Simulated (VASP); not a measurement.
Runs of VASP 6.6.1 on Re. The structure is that of space group Im-3m (No. 229), or close to it. The cells are those of the table. This isn't the form of Re at room conditions, which is hcp.

```tsv
task	level	cell	k mesh	cutoff (eV)	gap on the mesh (eV)	pressure (GPa)
single point	PBE	a = 2.697 Å, angles 109.5°, 1 atom	15 × 15 × 15	600	none	-0.4
electric field gradients	PBE	a = 2.697 Å, angles 109.5°, 1 atom	21 × 21 × 21	520	none	-0.8
single point	PBE	a = 2.699 Å, angles 107.9, 107.9, 112.7°, 1 atom	15 × 15 × 15	600	none	-0.3
electric field gradients	PBEsol	a = 2.697 Å, angles 109.5°, 1 atom	15 × 15 × 15	520	none	-10.0
electric field gradients	PBE	a = 2.697 Å, angles 109.5°, 1 atom	4 × 4 × 4	520	none	(a)
electric field gradients	PBE	a = 2.699 Å, angles 107.9, 107.9, 112.7°, 1 atom	15 × 15 × 15	520	none	-0.4
```

Alike in all rows: potentials or basis VASP PAW PBE potentials, release 64 (Re); no spin polarisation; smearing fermi-dirac 0.05 eV.

Question: Fill in the values left out.

Answer: (a) 4.8.

Caveats: some runs use coarse meshes; spin-orbit coupling is left out, which moves the levels of the heavy elements; the cell stands under tension (at least some runs); the PAW data sets were made with another functional, which shifts forces and pressure a little (at least some runs).

A k mesh can miss the band edges, and the runs leave out spin-orbit coupling on Re.

A gap of «none» marks levels without a gap at the run's occupations.

Run times: 6 timed runs behind this took 1.8 to 54 s of wall time each (median 31 s), on one MPI rank of Intel Xeon (Emerald Rapids) or Intel Xeon 8481C. Launch command: `mpirun -np 1 vasp_std > vasp.out`. The hosts were shared with other jobs, which can slow a run.
